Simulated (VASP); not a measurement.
Write the native input for VASP 6.6.1 that does the following.

```yaml
Task: single point
Functional: PBE
Dispersion: D3(BJ)
Potentials_or_basis: VASP PAW PBE potentials, release 64 (Na_pv, H)
Cutoff: 500 eV
k_mesh: 8 × 8 × 6
Occupations: gaussian, width 0.1 eV
Spin: no spin polarisation
Dipole_correction: no
Further_INCAR_settings: ALGO = Normal; EDIFF = 1e-06; NBANDS = 20
```

The structure of Na3H2 lies in POSCAR:

```
Na3H2
1.0
    4.3911846439      0.0000000000      0.0000000000
    0.0000000000      4.3911846439      0.0000000000
    0.0000000000      0.0000000000      7.6206876352
Na H
3 2
Direct
    0.0000000000      0.0000000000      0.0000000000
    0.5000000000      0.5000000000      0.5000000000
    0.0000000000      0.0000000000      0.5000000000
    0.5000000000      0.0000000000      0.5509523231
    0.0000000000      0.5000000000      0.4490476769
```

These files were run (other wordings do the same):

INCAR

```
  PREC = Accurate
  ENCUT = 500
  EDIFF = 1E-6
  ISMEAR = 0
  SIGMA = 0.1
  LREAL = False
  LASPH = True
  NELM = 120
  ALGO = Normal
  ISIF = 2
  LWAVE = False
  LCHARG = True
  GGA = PE
  IVDW = 12
  LELF = True
  LVHAR = True
  NBANDS = 20
  GGA_COMPAT = False
```

KPOINTS

```
Automatic mesh
0
Gamma
  8 8 6
```

Potentials or basis: VASP PAW PBE potentials, release 64 (Na_pv, H).

Launch:

```sh
$ cat potpaw_PBE.64/Na_pv/POTCAR potpaw_PBE.64/H/POTCAR > POTCAR
$ mpirun -np 1 vasp_std > vasp.out
```

Results of the run:

```yaml
Pressure: -0.5 GPa
Largest_force: 0.004 eV/Å
Band_gap_on_the_k_mesh: zero (an odd number of electrons rules out a gap without spin polarisation)
Dispersion_energy_per_atom: -0.089 eV
```

It took 2.1 min on 1 thread of Intel Xeon 8481C, with other jobs on the host, peak memory 0.3 GiB.
